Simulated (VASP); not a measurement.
# Si (Fd-3m) in VASP: notebook

Si is run at these levels: HSE06; tasks: single point.

All numbers are computed with VASP 6.6.1; they aren't measurements. Logs are shortened: lines on timing, memory, paths and dates and some standing lists are left out, and cuts for length are marked.

## 1. The cell of the first run

It takes space group Fd-3m (No. 227, cubic). Conventional cell: a = 5.495 Å, b = 5.495 Å, c = 5.495 Å, α = 90.00°, β = 90.00°, γ = 90.00°. Si (site symmetry -43m) has 4 Si at 2.38 Å within 3.1 Å.

## 2. Single point, HSE06 (20.74 Å³/atom)

Input file POSCAR:

```
Si
1.0
    0.0000000000      2.7472815461      2.7472815461
    2.7472815461      0.0000000000      2.7472815461
    2.7472815461      2.7472815461      0.0000000000
Si
2
Direct
    0.7500000000      0.7500000000      0.7500000000
    0.5000000000      0.5000000000      0.5000000000
```

Input file INCAR.step1:

```
  PREC = Accurate
  ENCUT = 520
  EDIFF = 1E-5
  ISMEAR = 0
  SIGMA = 0.02
  LREAL = False
  LASPH = True
  NELM = 60
  ALGO = Normal
  ISIF = 2
  LWAVE = True
  NBANDS = 11
  GGA = PE
```

Input file INCAR.step2:

```
  PREC = Accurate
  ENCUT = 520
  EDIFF = 1E-6
  ISMEAR = 0
  SIGMA = 0.02
  LREAL = False
  LASPH = True
  NELM = 60
  ALGO = Normal
  ISIF = 2
  LWAVE = False
  LCHARG = True
  GGA = PE
  LHFCALC = True
  HFSCREEN = 0.2079
  PRECFOCK = Normal
  LELF = True
  LVHAR = True
  NBANDS = 11
  ISTART = 1
```

Input file KPOINTS:

```
regular mesh
0
Gamma
  6 6 6
```

Potentials or basis: VASP PAW PBE potentials, release 64 (Si).

The run is started by

```sh
$ cat potpaw_PBE.64/Si/POTCAR > POTCAR
$ cp INCAR.step1 INCAR
$ mpirun -np 1 vasp_std > vasp.out
$ cp INCAR.step2 INCAR
$ mpirun -np 1 vasp_std > vasp.out
```

OUTCAR:

```text
PREC = Accurate
   ENCUT = 520
   EDIFF = 1E-6
   ISMEAR = 0
   LREAL = False
   LASPH = True
   NELM = 60
   ISIF = 2
   GGA = PE
   LHFCALC = True
   HFSCREEN = 0.2079
   PRECFOCK = Normal
   ISTART = 1

 ion  position               nearest neighbor table
   1  0.750  0.750  0.750-   2 2.38   2 2.38   2 2.38   2 2.38
   2  0.500  0.500  0.500-   1 2.38   1 2.38   1 2.38   1 2.38

  LATTYP: Found a face centered cubic cell.
 ALAT       =     5.4945630922

  Lattice vectors:

 A1 = (   0.0000000000,   2.7472815461,   2.7472815461)
 A2 = (   2.7472815461,   0.0000000000,   2.7472815461)
 A3 = (   2.7472815461,   2.7472815461,   0.0000000000)

Analysis of symmetry for initial positions (statically):
=====================================================================
 Subroutine PRICEL returns:
 Original cell was already a primitive cell.

 Routine SETGRP: Setting up the symmetry group for a
 face centered cubic supercell.

 Subroutine GETGRP returns: Found 48 space group operations
 (whereof 24 operations were pure point group operations)
 out of a pool of 48 trial point group operations.

The static configuration has the point symmetry T_d .
 The point group associated with its full space group is O_h .

Analysis of symmetry for dynamics (positions and initial velocities):
=====================================================================
 Subroutine PRICEL returns:
 Original cell was already a primitive cell.

 Routine SETGRP: Setting up the symmetry group for a
 face centered cubic supercell.

 Subroutine GETGRP returns: Found 48 space group operations
 (whereof 24 operations were pure point group operations)
 out of a pool of 48 trial point group operations.

The dynamic configuration has the point symmetry T_d .
 The point group associated with its full space group is O_h .

 Subroutine INISYM returns: Found 48 space group operations
 (whereof 24 operations are pure point group operations),
 and found     1 'primitive' translations

----------------------------------------------------------------------------------------

                                     Primitive cell

  volume of cell :      41.4705

  direct lattice vectors                    reciprocal lattice vectors
     0.000000000  2.747281546  2.747281546    -0.181998092  0.181998092  0.181998092
     2.747281546  0.000000000  2.747281546     0.181998092 -0.181998092  0.181998092
     2.747281546  2.747281546  0.000000000     0.181998092  0.181998092 -0.181998092

  length of vectors
     3.885242822  3.885242822  3.885242822     0.315229942  0.315229942  0.315229942

  position of ions in fractional coordinates (direct lattice)
     0.750000000  0.750000000  0.750000000
     0.500000000  0.500000000  0.500000000

  ion indices of the primitive-cell ions
   primitive index   ion index
                 1           1
                 2           2

----------------------------------------------------------------------------------------

 KPOINTS: regular mesh

Automatic generation of k-mesh.
 Grid dimensions read from file:
 generate k-points for:    6    6    6

 Generating k-lattice:

  Cartesian coordinates                     Fractional coordinates (reciprocal lattice)
    -0.030333015  0.030333015  0.030333015     0.166666667  0.000000000  0.000000000
     0.030333015 -0.030333015  0.030333015     0.000000000  0.166666667  0.000000000
     0.030333015  0.030333015 -0.030333015     0.000000000  0.000000000  0.166666667

  Length of vectors
     0.052538324  0.052538324  0.052538324

  Shift w.r.t. Gamma in fractional coordinates (k-lattice)
     0.000000000  0.000000000  0.000000000

 Subroutine IBZKPT returns following result:
 ===========================================

 Found     16 irreducible k-points:

 Following reciprocal coordinates:
            Coordinates               Weight
  0.000000  0.000000  0.000000      1.000000
  0.166667  0.000000  0.000000      8.000000
  0.333333  0.000000  0.000000      8.000000
  0.500000  0.000000  0.000000      4.000000
  0.166667  0.166667  0.000000      6.000000
  0.333333  0.166667  0.000000     24.000000
[... 8 lines left out ...]
 -0.333333  0.333333  0.166667     24.000000
 -0.333333  0.500000  0.166667     12.000000
   k-points           NKPTS =     16   k-points in BZ     NKDIM =    216   number of bands    NBANDS=     11
   number of dos      NEDOS =    301   number of ions     NIONS =      2
   total plane-waves  NPLWV =  27000
   dimension x,y,z NGX =    30 NGY =   30 NGZ =   30
   dimension x,y,z NGXF=    60 NGYF=   60 NGZF=   60
   ions per type =               2
   NGX,Y,Z   is equivalent  to a cutoff of  12.84, 12.84, 12.84 a.u.
   NGXF,Y,Z  is equivalent  to a cutoff of  25.67, 25.67, 25.67 a.u.
 SYSTEM =  unknown system
   PREC   = accura    normal or accurate (medium, high low for compatibility)
   ISTART =      1    job   : 0-new  1-cont  2-samecut
   ICHARG =      0    charge: 1-file 2-atom 10-const
   ISPIN  =      1    spin polarized calculation?
   LNONCOLLINEAR =      F non collinear calculations
   LSORBIT =      F    spin-orbit coupling
   LASPH  =      T    aspherical Exc in radial PAW
   ENCUT  =  520.0 eV  38.22 Ry    6.18 a.u.   7.22  7.22  7.22*2*pi/ulx,y,z
   NELM   =     60;   NELMIN=  2; NELMDL=  0     # of ELM steps
   EDIFF  = 0.1E-05   stopping-criterion for ELM
   LREAL  =      F    real-space projection
   EDIFFG = 0.1E-04   stopping-criterion for IOM
   NSW    =      0    number of steps for IOM
   IBRION =     -1    ionic relax: 0-MD 1-quasi-New 2-CG
   NFREE  =      0    steps in history (QN), initial steepest desc. (CG)
   ISIF   =      2    stress and relaxation
   ISYM   =      3    0-nonsym 1-usesym 2-fastsym
   POTIM  = 0.5000    time-step for ionic-motion
   TEBEG  =    0.0;   TEEND  =   0.0 temperature during run
   PSTRESS=    0.0 pullay stress
   NELECT =       8.0000    total number of electrons
   NUPDOWN=      -1.0000    fix difference up-down
   EMIN   =  10.00;   EMAX   =-10.00  energy-range for DOS
   EFERMI =   0.00;   METHOD = LEGACY
   ISMEAR =     0;   SIGMA  =   0.02  broadening in eV -4-tet -1-fermi 0-gaus
   EFERMI_NEDOS =   21; number of points for ismear=-14 and -15
   IALGO  =     38    algorithm
   IMIX   =      1    mixing-type and parameters
     AMIX     =   0.40;   BMIX     =  1.00
     AMIX_MAG =   1.60;   BMIX_MAG =  1.00
  volume/ion in A,a.u.               =      20.74       139.93
  Fermi-wavevector in a.u.,A,eV,Ry     =   0.945929  1.787546 12.174232  0.894781
  Thomas-Fermi vector in A             =   2.073877
   LORBIT       =      0    0 simple, 1 ext, 2 COOP (PROOUT), +10 PAW based schemes
   GGA     = PE    functional components
   LHFCALC =     T    Hartree Fock is set to
   PRECFOCK=normal    Normal, Fast or Accurate (Low or Medium for compatibility)
   ENCUT4O =  -1.0   cutoff for four orbital integrals eV
   NKREDX  =     1    reduce k-point grid by
   NKREDY  =     1    reduce k-point grid by
   NKREDZ  =     1    reduce k-point grid by
   AEXX    =    0.2500 exact exchange contribution
   HFSCREEN=    0.2079 screening length (either q_TF or 0.3 A-1)
   HFSCREENC=   0.2079 screening length for correlation (either q_TF or 0.3 A-1)
   ENCUTFOCK=  -1.0 apply spherical cutoff to Coloumb kernel
   IVDW    =     0    specifies the selected vdW correction
   LEPSILON=     F    determine dielectric tensor
   LRPA    =     F    only Hartree local field effects (RPA)
 non-spin polarized calculation
 Gauss-broadening in eV      SIGMA  =   0.02
  energy-cutoff  :      520.00
  volume of cell :       41.47
 maximum number of plane-waves:      1139
 NGX is ok and might be reduce to    30

 number of electron       8.0000001 magnetization

 Free energy of the ion-electron system (eV)
  ---------------------------------------------------
  ext. energy  EPLUGINS =         0.00000000
  ---------------------------------------------------
  free energy    TOTEN  =       -12.51993251 eV

  energy without entropy =      -12.51993251  energy(sigma->0) =      -12.51993251

 E-fermi :   5.2564     XC(G=0):  -7.7409

 val. band max:        5.1274944511   @ k =   0.0000   0.0000   0.0000
 cond. band min:       6.4853269570   @ k =   0.3333   0.3333   0.0000
 fundamental gap:      1.3578325060
 Fermi energy:         5.2563696293

 k-point     1 :       0.0000    0.0000    0.0000
  band No.  band energies     occupation
      1      -7.9031      2.00000
      2       5.1275      2.00000
      3       5.1275      2.00000
      4       5.1275      2.00000
      5       8.4340      0.00000
      6       8.4340      0.00000
      7       8.4340      0.00000
      8       9.0193      0.00000
      9      13.7747      0.00000
     10      13.8832      0.00000
     11      13.8832      0.00000

 k-point     2 :       0.1667    0.0000    0.0000
  band No.  band energies     occupation
      1      -7.5143      2.00000
      2       2.6005      2.00000
      3       4.6699      2.00000
      4       4.6699      2.00000
      5       8.1167      0.00000
      6       9.1011      0.00000
      7       9.1011      0.00000
      8      11.2560      0.00000
      9      13.1980      0.00000
     10      13.1980      0.00000
     11      14.9834      0.00000

 k-point     3 :       0.3333    0.0000    0.0000
  band No.  band energies     occupation
      1      -6.4220      2.00000
      2      -0.6309      2.00000
      3       4.0731      2.00000
      4       4.0731      2.00000
      5       7.4765      0.00000
      6       9.4393      0.00000
      7       9.4393      0.00000
      8      13.8529      0.00000
      9      14.1216      0.00000
     10      14.1216      0.00000
     11      15.0262      0.00000
[... 155 lines left out ...]
 k-point    15 :      -0.3333    0.3333    0.1667
  band No.  band energies     occupation
      1      -4.3792      2.00000
      2      -2.3362      2.00000
      3       0.9108      2.00000
      4       2.2477      2.00000
      5       9.2241      0.00000
      6       9.4285      0.00000
      7      12.1010      0.00000
      8      12.5592      0.00000
      9      13.6373      0.00000
     10      17.3354      0.00000
     11      18.1230      0.00000

 k-point    16 :      -0.3333    0.5000    0.1667
  band No.  band energies     occupation
      1      -3.2960      2.00000
      2      -3.2960      2.00000
      3       1.3088      2.00000
      4       1.3088      2.00000
      5       8.5872      0.00000
      6       8.5872      0.00000
      7      12.8032      0.00000
      8      12.8032      0.00000
      9      16.7926      0.00000
     10      16.7926      0.00000
     11      19.1535      0.00000

------------------------ aborting loop because EDIFF is reached ----------------------------------------

  FORCE on cell =-STRESS in cart. coord.  units (eV):
  Direction    XX          YY          ZZ          XY          YZ          ZX
  --------------------------------------------------------------------------------------
  -------------------------------------------------------------------------------------
  Total       -0.7902411     -0.7902411     -0.7902411      0.0000000      0.0000000      0.0000000
  in kB      -30.5302736    -30.5302736    -30.5302736      0.0000000      0.0000000      0.0000000
  external PRESSURE =     -30.5302736 kB  Pullay stress =       0.0000000 kB

 VOLUME and BASIS-vectors are now :
 -----------------------------------------------------------------------------
  energy-cutoff  :      520.00
  volume of cell :       41.47
      direct lattice vectors                 reciprocal lattice vectors
     0.000000000  2.747281546  2.747281546    -0.181998092  0.181998092  0.181998092
     2.747281546  0.000000000  2.747281546     0.181998092 -0.181998092  0.181998092
     2.747281546  2.747281546  0.000000000     0.181998092  0.181998092 -0.181998092

 POSITION                                       TOTAL-FORCE (eV/Angst)
 -----------------------------------------------------------------------------------
      4.12092      4.12092      4.12092        -0.000000     -0.000000     -0.000000
      2.74728      2.74728      2.74728         0.000000      0.000000      0.000000
 -----------------------------------------------------------------------------------
    total drift:                               -0.000000     -0.000000     -0.000000

  FREE ENERGIE OF THE ION-ELECTRON SYSTEM (eV)
  ---------------------------------------------------
  free  energy   TOTEN  =       -12.5199325069 eV

  energy  without entropy=      -12.5199325069  energy(sigma->0) =      -12.51993251
```

Wall time 3.7 min (1 thread of Intel Xeon 6975P-C (Granite Rapids), shared host); peak memory 0.27 GiB.

What came out:

```yaml
Free_energy: -12.5199 eV
Pressure: -3.1 GPa
Band_gap_on_the_k_mesh: 1.36 eV (least direct gap 3.31 eV)
```

Caveat: the cell stands under tension; the PAW data sets were made with another functional, which shifts forces and pressure a little.

## 3. Single point, HSE06 (21.34 Å³/atom)

This run uses another cell than the first one, of 21.34 Å³/atom.

Input file POSCAR:

```
Si
1.0
    0.0000000000      2.7736993355      2.7736993355
    2.7736993355      0.0000000000      2.7736993355
    2.7736993355      2.7736993355      0.0000000000
Si
2
Direct
    0.7500000000      0.7500000000      0.7500000000
    0.5000000000      0.5000000000      0.5000000000
```

Input file INCAR.step1:

```
  ALGO = Normal
  EDIFF = 1E-5
  ENCUT = 520
  GGA = PE
  ISIF = 2
  ISMEAR = 0
  LASPH = T
  LCHARG = F
  LREAL = F
  LWAVE = T
  NBANDS = 11
  NELM = 60
  PREC = Accurate
  SIGMA = 0.02
```

Input file INCAR.step2:

```
  ALGO = Normal
  EDIFF = 1E-6
  ENCUT = 520
  GGA = PE
  HFSCREEN = 0.2079
  ISIF = 2
  ISMEAR = 0
  ISTART = 1
  LASPH = T
  LCHARG = F
  LHFCALC = T
  LREAL = F
  LWAVE = F
  NBANDS = 11
  NELM = 60
  PREC = Accurate
  PRECFOCK = Normal
  SIGMA = 0.02
```

Input file KPOINTS:

```
k-points
0
Gamma
  6 6 6
```

Potentials or basis: VASP PAW PBE potentials, release 64 (Si).

The run is started by

```sh
$ cat potpaw_PBE.64/Si/POTCAR > POTCAR
$ cp INCAR.step1 INCAR
$ mpirun -np 1 vasp_std > vasp.out
$ cp INCAR.step2 INCAR
$ mpirun -np 1 vasp_std > vasp.out
```

It took 3.7 min on 1 thread of Intel Xeon 6975P-C (Granite Rapids), shared host; peak memory 0.27 GiB.

Results (log left out):

* Free energy: -12.4880 eV
* Pressure: -5.4 GPa
* Band gap on the k mesh: 1.39 eV (least direct gap 3.24 eV)

Levels at points of the mesh, in eV from the valence-band top:
| k point | band 1 | band 2 | band 3 | band 4 | band 5 | band 6 | band 7 | band 8 | band 9 |
| --- | --- | --- | --- | --- | --- | --- | --- | --- | --- |
| (0.00, 0.00, 0.00) | -12.83 | 0.00 | 0.00 | 0.00 | 3.29 | 3.29 | 3.29 | 3.54 | 8.53 |
| (0.50, 0.00, 0.00) | -10.40 | -7.40 | -1.25 | -1.25 | 1.99 | 4.15 | 4.15 | 8.52 | 11.61 |
| (0.50, 0.50, 0.00) | -8.45 | -8.45 | -2.95 | -2.95 | 1.41 | 1.41 | 10.92 | 10.92 | 12.00 |

Caveat: the cell stands under tension; the PAW data sets were made with another functional, which shifts forces and pressure a little.
